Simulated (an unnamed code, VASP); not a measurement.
## MnS in VASP and in the unnamed code

```
Mn S
1.0
     0.00000    2.63279    2.63279
     2.63279    0.00000    2.63279
     2.63279    2.63279    0.00000
Mn S
1 1
Cartesian
  0.0000 0.0000 0.0000
  2.6328 2.6328 2.6328
```

Alike in both runs: task single point; functional PBE; k mesh 8 × 8 × 8; occupations gaussian, width 0.05 eV; collinear spin; Hubbard terms Mn d U = 3.9 eV.

```csv
,VASP,unnamed code
version,VASP 6.6.1,unnamed code
potentials or method,"VASP PAW PBE potentials, release 64 (Mn_pv, S)","scalar-relativistic, plane waves, PAW"
plane-wave cutoff (eV),520,420
valence electrons in the cell,19,21
```

|  | VASP | unnamed code | unnamed code less VASP |
| --- | --- | --- | --- |
| gap on the k mesh at the Fermi level (eV) | 0.74 | 0.90 | +0.159 |
| least direct gap on the mesh (eV) | 2.65 | 2.59 | -0.056 |
| pressure (GPa) | 1.3 | 2.0 | +0.66 |
| net moment per atom (μB) | 2.50 | 2.50 | 0.000 |
| size of the moment on the site where the two differ most (μB) | 4.60 | 4.52 | -0.075 |

Site moments also hang on the region over which each program counts them. The programs project onto different local orbitals, so the same U acts differently, and such runs can settle in different states. VASP's potentials hold 19 valence electrons a cell and the unnamed code's 21, so a difference there can come from the potentials and not from the codes. The unnamed code's warnings: stability check not made.

Time and hardware:

|  | VASP | unnamed code |
| --- | --- | --- |
| wall time | not given | 2 s |
| run on | 1 core | 2 threads |
| processor | virtual AMD Turin | Arm Neoverse V2 |
| launch command | `mpirun -np 1 vasp_std > vasp.out` | `dft run input.yaml --threads 2 --pin off --max-ram 5120MiB --backend cpu --events-out ev --progress --plain --runs-dir out` |

Each time is that of a single run on a host shared with other jobs, which can slow it. A run may also have computed things that aren't shown. The unnamed code was a development build.
